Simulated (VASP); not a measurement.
Wanted: the native input for a VASP 6.6.1 run.

```
Task                   : single point
Functional             : PBE
Potentials or basis    : VASP PAW PBE potentials, release 64 (Sc_sv, Ga_d, P)
Cutoff                 : 520 eV
k mesh                 : 6 × 6 × 4
Occupations            : gaussian, width 0.1 eV
Spin                   : collinear spin
Starting moments       : [1.0, 0.0, 0.0, 0.0, 0.0, 0.0] μB
Dipole correction      : no
Further INCAR settings : ALGO = Normal; EDIFF = 1e-06; NBANDS = 43
```

The structure of ScGa3P2 lies in POSCAR:

```
ScGa3P2
1.0
    5.6092095166      0.0000000000      0.0000000000
   -2.8046047583      4.8577179365      0.0000000000
    0.0000000000      0.0000000000      6.8296800159
Sc Ga P
1 3 2
Direct
    0.0000000000      0.0000000000      0.0000000000
    0.5000000000      0.0000000000      0.5000000000
    0.0000000000      0.5000000000      0.5000000000
    0.5000000000      0.5000000000      0.5000000000
    0.0000000000      0.0000000000      0.3463647006
    0.0000000000      0.0000000000      0.6536352994
```

The cell was generated, and may not be a known phase.

One way to write it, as run:

INCAR

```
ALGO     = Normal         # electronic algorithm
EDIFF    = 1E-6           # SCF threshold, eV
ENCUT    = 520            # plane-wave cutoff, eV
GGA      = PE             # functional
ISIF     = 2              # what is computed and relaxed
ISMEAR   = 0              # smearing method
ISPIN    = 2              # spin polarisation
LASPH    = True           # aspherical terms in the spheres
LCHARG   = True           # write CHGCAR
LELF     = True           # ELF
LMAXMIX  = 4              # l up to which the mixer works
LORBIT   = 11             # projections on sites
LREAL    = False          # projectors in reciprocal space
LVHAR    = True         
LWAVE    = False          # write WAVECAR
MAGMOM   = 1 0 0 0 0 0    # initial moments
NBANDS   = 43             # bands
NELM     = 150            # most SCF steps
PREC     = Accurate       # precision mode
SIGMA    = 0.1            # smearing width, eV
```

KPOINTS

```
k-points
0
Gamma
  6 6 4
```

Potentials or basis: VASP PAW PBE potentials, release 64 (Sc_sv, Ga_d, P).

Run with:

```console
$ cat potpaw_PBE.64/Sc_sv/POTCAR potpaw_PBE.64/Ga_d/POTCAR potpaw_PBE.64/P/POTCAR > POTCAR
$ mpirun -np 1 vasp_std > vasp.out
```

Results of the run:

The pressure is 0.0 GPa, the largest force is 0.095 eV/Å and the band gap on the k mesh is zero (filled and empty bands overlap). The net moment is 0.00 μB per cell and the valence electrons inside the program's atomic spheres are Sc 9.41; Ga 11.48; P 2.51.

It took 8.3 min on 1 thread of Intel Xeon 8481C (shared host), peak memory 0.52 GiB.
